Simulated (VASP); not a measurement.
Ti2O: single point with r2SCAN+U

Crystal: Ti2O.

```xyz
3
Lattice="3.2063 0.0000 0.0000 -1.6032 2.7768 0.0000 0.0000 0.0000 5.2798" Properties=species:S:1:pos:R:3 pbc="T T T"
Ti    1.6032    0.9256    1.4296
Ti    0.0000    1.8512    3.8503
O     0.0000    0.0000    0.0000
```

This cell differs from its parent crystal: strain +0.080 along x and y, +0.080 along z.

- Program: VASP 6.6.1
- Task: single point
- Functional: r2SCAN
- Potentials or basis: VASP PAW PBE potentials, release 64 (Ti_sv, O)
- Cutoff: 660 eV
- k mesh: 18 × 18 × 10
- Occupations: gaussian, width 0.15 eV
- Spin: no spin polarisation
- Hubbard terms: Ti d U = 4.0 eV
- Dipole correction: no
- Further INCAR settings: ALGO = Normal; EDIFF = 1e-06; NBANDS = 22

The pressure is -25.5 GPa and the largest force is 0.118 eV/Å. The band gap on the k mesh is zero (bands 15 and 16 overlap by 0.80 eV).

Forces in eV/Å, atoms in the order of the input:
```
Ti   0.000  0.000 -0.118
Ti   0.000  0.000  0.118
O    0.000  0.000  0.000
```

Stress tensor (GPa, compression positive):
```
-25.45   0.00   0.00
  0.00 -25.45   0.00
  0.00   0.00 -25.59
```

Levels at points of the mesh, in eV from the Fermi level:
| k point | band 12 | band 13 | band 14 | band 15 | band 16 | band 17 | band 18 | band 19 |
| --- | --- | --- | --- | --- | --- | --- | --- | --- |
| (0.00, 0.00, 0.00) | -5.41 | -4.81 | -0.64 | 0.00 | 0.47 | 0.47 | 0.82 | 0.82 |
| (0.50, 0.00, 0.00) | -5.81 | -2.02 | -1.56 | -1.19 | 0.74 | 1.41 | 1.85 | 2.16 |
| (0.00, 0.00, 0.50) | -5.44 | -2.86 | -1.97 | 0.23 | 0.23 | 0.61 | 1.12 | 1.33 |
| (0.50, 0.00, 0.50) | -5.78 | -1.84 | -1.51 | -0.59 | -0.50 | 0.95 | 2.04 | 2.13 |

Eigenvalues of the final occupation matrices:
```
    site  spin  trace               eigenvalues
site 1 d     1   0.80  0.12 0.12 0.17 0.17 0.21
site 1 d     2   0.80  0.12 0.12 0.17 0.17 0.21
site 2 d     1   0.80  0.12 0.12 0.17 0.17 0.21
site 2 d     2   0.80  0.12 0.12 0.17 0.17 0.21
```

Run time: 70 min on 1 thread of Oxide Virtual Turin-like Processor (shared host), peak memory 0.49 GiB.

Caveat: the cell differs from its parent crystal (strain +0.080 along x and y, +0.080 along z); the cell stands under tension; the PAW data sets were made with another functional, which shifts forces and pressure a little; U without spin polarisation on a metal has little footing.
